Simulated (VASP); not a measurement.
# PtI (P1) in VASP: single point with r2SCAN

Aim: the single point of PtI with r2SCAN.

All numbers are computed with VASP 6.6.1; they aren't measurements. Logs are shortened: lines on timing, memory, paths and dates and some standing lists are left out, and cuts for length are marked.

### Step 1. The cell of the first run

The typed cell holds 2 atoms: a = 4.380 Å, b = 4.325 Å, c = 4.281 Å, α = 60.33°, β = 59.68°, γ = 60.22°.

### Step 2. Single point, r2SCAN

Input file POSCAR:

```
PtI
1.0
   -0.0251640000      3.1015860000      3.0923770000
    3.0382690000     -0.0109950000      3.0782080000
    3.0025960000      3.0517460000      0.0246770000
Pt I
1 1
Direct
    0.4706370000      0.5014410000      0.5507310000
    0.9693400000      0.9845630000      0.0429270000
```

Input file INCAR.step1:

```
SYSTEM = PtI
PREC = Accurate
ENCUT = 550
ISMEAR = -1
SIGMA = 0.1
LREAL = .FALSE.
LASPH = .TRUE.
NELM = 120
NBANDS = 16
GGA = PE
ALGO = Normal
EDIFF = 1E-5
LWAVE = .TRUE.
LCHARG = .FALSE.
GGA_COMPAT = .FALSE.
```

Input file INCAR.step2:

```
SYSTEM = PtI
PREC = Accurate
ENCUT = 550
EDIFF = 1E-6
ISMEAR = -1
SIGMA = 0.1
LREAL = .FALSE.
LASPH = .TRUE.
NELM = 120
ALGO = Normal
ISIF = 2
LWAVE = .FALSE.
LCHARG = .FALSE.
METAGGA = R2SCAN
LMIXTAU = .TRUE.
NBANDS = 16
ISTART = 1
GGA_COMPAT = .FALSE.
```

Input file KPOINTS:

```
Automatic mesh
0
Gamma
  5 5 5
  0.5 0.5 0
```

Potentials or basis: VASP PAW PBE potentials, release 64 (Pt, I).

Launch:

```
$ cat potpaw_PBE.64/Pt/POTCAR potpaw_PBE.64/I/POTCAR > POTCAR
$ cp INCAR.step1 INCAR
$ mpirun -np 1 vasp_std > vasp.out
$ cp INCAR.step2 INCAR
$ mpirun -np 1 vasp_std > vasp.out
```

OUTCAR:

```text
SYSTEM = PtI
   PREC = Accurate
   ENCUT = 550
   EDIFF = 1E-6
   ISMEAR = -1
   LREAL = .FALSE.
   LASPH = .TRUE.
   NELM = 120
   ISIF = 2
   METAGGA = R2SCAN
   ISTART = 1

 ion  position               nearest neighbor table
   1  0.471  0.501  0.551-   2 2.96   2 3.02   2 3.06   2 3.11   2 3.11   2 3.13
   2  0.969  0.985  0.043-   1 2.96   1 3.02   1 3.06   1 3.11   1 3.11   1 3.13

  LATTYP: Found a triclinic cell.
 ALAT       =     4.3105217704
 B/A-ratio  =     1.4258226892
 C/A-ratio  =     2.2422531712
 COS(alpha) =     0.0008388436
 COS(beta)  =     0.6675374120
 COS(gamma) =     0.7105339678

  Lattice vectors:

 A1 = (  -3.0277600000,   0.0498400000,   3.0677000000)
 A2 = (   0.0105090000,   0.0388450000,   6.1459080000)
 A3 = (  -9.1294620000,   3.1734160000,   0.0036610000)

Analysis of symmetry for initial positions (statically):
=====================================================================
 Subroutine PRICEL returns:
 Original cell was already a primitive cell.

 Routine SETGRP: Setting up the symmetry group for a
 triclinic supercell.

 Subroutine GETGRP returns: Found  1 space group operations
 (whereof  1 operations were pure point group operations)
 out of a pool of  2 trial point group operations.

The static configuration has the point symmetry C_1 .

Analysis of symmetry for dynamics (positions and initial velocities):
=====================================================================
 Subroutine PRICEL returns:
 Original cell was already a primitive cell.

 Routine SETGRP: Setting up the symmetry group for a
 triclinic supercell.

 Subroutine GETGRP returns: Found  1 space group operations
 (whereof  1 operations were pure point group operations)
 out of a pool of  2 trial point group operations.

The dynamic configuration has the point symmetry C_1 .

 Subroutine INISYM returns: Found  1 space group operations
 (whereof  1 operations are pure point group operations),
 and found     1 'primitive' translations

----------------------------------------------------------------------------------------

                                     Primitive cell

  volume of cell :      57.4453

  direct lattice vectors                    reciprocal lattice vectors
    -0.025164000  3.101586000  3.092377000    -0.163532600  0.159589013  0.161980838
     3.038269000 -0.010995000  3.078208000     0.162948236 -0.161645580  0.163452935
     3.002596000  3.051746000  0.024677000     0.166790434  0.164903521 -0.164037353

  length of vectors
     4.379870369  4.325108542  4.281278471     0.280088122  0.281777009  0.286217528

  position of ions in fractional coordinates (direct lattice)
     0.470637000  0.501441000  0.550731000
     0.969340000  0.984563000  0.042927000

  ion indices of the primitive-cell ions
   primitive index   ion index
                 1           1
                 2           2

----------------------------------------------------------------------------------------

 KPOINTS: Automatic mesh

Automatic generation of k-mesh.
 Grid dimensions read from file:
 generate k-points for:    5    5    5

 Generating k-lattice:

  Cartesian coordinates                     Fractional coordinates (reciprocal lattice)
    -0.032706520  0.031917803  0.032396168     0.200000000  0.000000000  0.000000000
     0.032589647 -0.032329116  0.032690587    -0.000000000  0.200000000 -0.000000000
     0.033358087  0.032980704 -0.032807471    -0.000000000 -0.000000000  0.200000000

  Length of vectors
     0.056017624  0.056355402  0.057243506

  Shift w.r.t. Gamma in fractional coordinates (k-lattice)
     0.500000000  0.500000000  0.000000000

 Subroutine IBZKPT returns following result:
 ===========================================

 Found     63 irreducible k-points:

 Following reciprocal coordinates:
            Coordinates               Weight
  0.100000  0.100000  0.000000      2.000000
  0.300000  0.100000  0.000000      2.000000
  0.500000  0.100000  0.000000      2.000000
 -0.300000  0.100000 -0.000000      2.000000
 -0.100000  0.100000 -0.000000      2.000000
  0.100000  0.300000 -0.000000      2.000000
[... 16 lines left out ...]
 -0.100000  0.300000  0.200000      2.000000
  0.100000  0.500000  0.200000      2.000000
 [... further k-points ...]
   k-points           NKPTS =     63   k-points in BZ     NKDIM =     63   number of bands    NBANDS=     16
   number of dos      NEDOS =    301   number of ions     NIONS =      2
   total plane-waves  NPLWV =  46656
   dimension x,y,z NGX =    36 NGY =   36 NGZ =   36
   dimension x,y,z NGXF=    72 NGYF=   72 NGZF=   72
   ions per type =               1   1
   NGX,Y,Z   is equivalent  to a cutoff of  13.66, 13.84, 13.98 a.u.
   NGXF,Y,Z  is equivalent  to a cutoff of  27.33, 27.67, 27.96 a.u.
 SYSTEM =  PtI
   PREC   = accura    normal or accurate (medium, high low for compatibility)
   ISTART =      1    job   : 0-new  1-cont  2-samecut
   ICHARG =      0    charge: 1-file 2-atom 10-const
   ISPIN  =      1    spin polarized calculation?
   LNONCOLLINEAR =      F non collinear calculations
   LSORBIT =      F    spin-orbit coupling
   LASPH  =      T    aspherical Exc in radial PAW
   ENCUT  =  550.0 eV  40.42 Ry    6.36 a.u.   8.38  8.27  8.19*2*pi/ulx,y,z
   NELM   =    120;   NELMIN=  2; NELMDL=  0     # of ELM steps
   EDIFF  = 0.1E-05   stopping-criterion for ELM
   LREAL  =      F    real-space projection
   EDIFFG = 0.1E-04   stopping-criterion for IOM
   NSW    =      0    number of steps for IOM
   IBRION =     -1    ionic relax: 0-MD 1-quasi-New 2-CG
   NFREE  =      0    steps in history (QN), initial steepest desc. (CG)
   ISIF   =      2    stress and relaxation
   ISYM   =      2    0-nonsym 1-usesym 2-fastsym
   POTIM  = 0.5000    time-step for ionic-motion
   TEBEG  =    0.0;   TEEND  =   0.0 temperature during run
   PSTRESS=    0.0 pullay stress
   NELECT =      17.0000    total number of electrons
   NUPDOWN=      -1.0000    fix difference up-down
   EMIN   =  10.00;   EMAX   =-10.00  energy-range for DOS
   EFERMI =   0.00;   METHOD = LEGACY
   ISMEAR =    -1;   SIGMA  =   0.10  broadening in eV -4-tet -1-fermi 0-gaus
   EFERMI_NEDOS =   21; number of points for ismear=-14 and -15
   IALGO  =     38    algorithm
   IMIX   =      4    mixing-type and parameters
     AMIX     =   0.40;   BMIX     =  1.00
     AMIX_MAG =   1.60;   BMIX_MAG =  1.00
  volume/ion in A,a.u.               =      28.72       193.83
  Fermi-wavevector in a.u.,A,eV,Ry     =   1.090954  2.061603 16.193379  1.190180
  Thomas-Fermi vector in A             =   2.227189
   LORBIT       =      0    0 simple, 1 ext, 2 COOP (PROOUT), +10 PAW based schemes
   METAGGA = R2SCAN    functional components
   LHFCALC =     F    Hartree Fock is set to
   AEXX    =    0.0000 exact exchange contribution
   IVDW    =     0    specifies the selected vdW correction
   LEPSILON=     F    determine dielectric tensor
   LRPA    =     F    only Hartree local field effects (RPA)
 non-spin polarized calculation
  energy-cutoff  :      550.00
  volume of cell :       57.45
 maximum number of plane-waves:      1701
 NGX is ok and might be reduce to    36
   NGX = 17   NGY = 17   NGZ = 17

 number of electron      17.0000001 magnetization

 Free energy of the ion-electron system (eV)
  ---------------------------------------------------
  ext. energy  EPLUGINS =         0.00000000
  ---------------------------------------------------
  free energy    TOTEN  =       -74.81197701 eV

  energy without entropy =      -74.77319179  energy(sigma->0) =      -74.79258440

 E-fermi :   5.2626     XC(G=0): -10.3565

 val. band max:        5.1746268939   @ k =   0.3000   0.1000   0.4000
 cond. band min:       5.3403500765   @ k =   0.3000   0.1000   0.0000
 fundamental gap:      0.1657231826
 Fermi energy:         5.2626461230

 k-point     1 :       0.1000    0.1000    0.0000
  band No.  band energies     occupation
      1      -9.0309      2.00000
      2       1.7635      2.00000
      3       2.5008      2.00000
      4       2.6568      2.00000
      5       3.3570      2.00000
      6       3.3856      2.00000
[... 8 lines left out ...]
     15      15.7582      0.00000
     16      15.9370      0.00000

 k-point     2 :       0.3000    0.1000    0.0000
  band No.  band energies     occupation
      1      -8.7523      2.00000
      2       0.3046      2.00000
      3       1.4879      2.00000
      4       1.7555      2.00000
      5       3.4845      2.00000
      6       3.6843      2.00000
[... 8 lines left out ...]
     15      15.7073      0.00000
     16      16.3248      0.00000

 k-point     3 :       0.5000    0.1000    0.0000
  band No.  band energies     occupation
      1      -8.4785      2.00000
      2      -0.6846      2.00000
      3       1.0506      2.00000
      4       1.1958      2.00000
      5       3.7622      2.00000
      6       3.8523      2.00000
[... 8 lines left out ...]
     15      16.5368      0.00000
     16      17.2287      0.00000

 k-point     4 :      -0.3000    0.1000   -0.0000
  band No.  band energies     occupation
      1      -8.6311      2.00000
      2      -0.1841      2.00000
      3       1.2769      2.00000
      4       1.4235      2.00000
      5       3.6841      2.00000
      6       3.7087      2.00000
[... 8 lines left out ...]
     15      15.5849      0.00000
     16      16.6001      0.00000
[... 324 lines left out ...]
 k-point    22 :      -0.3000    0.3000    0.2000
  band No.  band energies     occupation
      1      -8.4290      2.00000
      2      -0.0803      2.00000
      3       0.9682      2.00000
      4       1.2673      2.00000
      5       3.6397      2.00000
      6       3.8261      2.00000
[... 8 lines left out ...]
     15      16.7167      0.00000
     16      18.4081      0.00000

 k-point    23 :      -0.1000    0.3000    0.2000
  band No.  band energies     occupation
      1      -8.5985      2.00000
      2       0.0637      2.00000
      3       1.5687      2.00000
      4       1.7385      2.00000
      5       3.3642      2.00000
      6       3.7007      2.00000
[... 8 lines left out ...]
     15      17.4633      0.00000
     16      18.2593      0.00000

 k-point    24 :       0.1000    0.5000    0.2000
  band No.  band energies     occupation
      1      -8.4927      2.00000
      2      -0.3685      2.00000
      3       1.0731      2.00000
      4       1.2666      2.00000
      5       3.6922      2.00000
      6       3.8329      2.00000
[... 8 lines left out ...]
     15      16.6629      0.00000
     16      17.3945      0.00000

 [... further k-points ...]
[... 5 lines left out ...]
  --------------------------------------------------------------------------------------
  -------------------------------------------------------------------------------------
  Total       -4.2854295     -4.3297770     -4.3737767      0.1013095     -0.0747886     -0.0209401
  in kB     -119.5226979   -120.7595714   -121.9867443      2.8255704     -2.0858908     -0.5840286
  external PRESSURE =    -120.7563378 kB  Pullay stress =       0.0000000 kB

 VOLUME and BASIS-vectors are now :
 -----------------------------------------------------------------------------
  energy-cutoff  :      550.00
  volume of cell :       57.45
      direct lattice vectors                 reciprocal lattice vectors
    -0.025164000  3.101586000  3.092377000    -0.163532600  0.159589013  0.161980838
     3.038269000 -0.010995000  3.078208000     0.162948236 -0.161645580  0.163452935
     3.002596000  3.051746000  0.024677000     0.166790434  0.164903521 -0.164037353

 POSITION                                       TOTAL-FORCE (eV/Angst)
 -----------------------------------------------------------------------------------
      3.16529      3.13490      3.01252        -0.077599     -0.022957     -0.056789
      3.09587      3.12667      6.02931         0.077599      0.022957      0.056789
 -----------------------------------------------------------------------------------
    total drift:                                0.000691      0.000277      0.000468

  FREE ENERGIE OF THE ION-ELECTRON SYSTEM (eV)
  ---------------------------------------------------
  free  energy   TOTEN  =       -74.8119770095 eV

  energy  without entropy=      -74.7731917912  energy(sigma->0) =      -74.79258440
```

Run time: 2.1 min. Hardware: 1 thread of Intel Xeon (Emerald Rapids), shared host; peak memory 0.25 GiB.

What came out:

* Free energy: -74.8120 eV
* Pressure: -12.1 GPa
* Largest force: 0.099 eV/Å
* Band gap on the k mesh: zero (an odd number of electrons rules out a gap without spin polarisation)

Forces on the atoms (eV/Å):
```
Pt  -0.078 -0.023 -0.057
I    0.078  0.023  0.057
```

Stress tensor (GPa, compression positive):
```
-11.95   0.28  -0.06
  0.28 -12.08  -0.21
 -0.06  -0.21 -12.20
```

Caveat: the cell stands under tension; the PAW data sets were made with another functional, which shifts forces and pressure a little; spin-orbit coupling is left out, which moves the levels of the heavy elements; an odd number of electrons without spin polarisation forces a metal; a magnetic or distorted state may lie lower.

The gap in the log of VASP goes by the Fermi energy; the results here count the filled bands.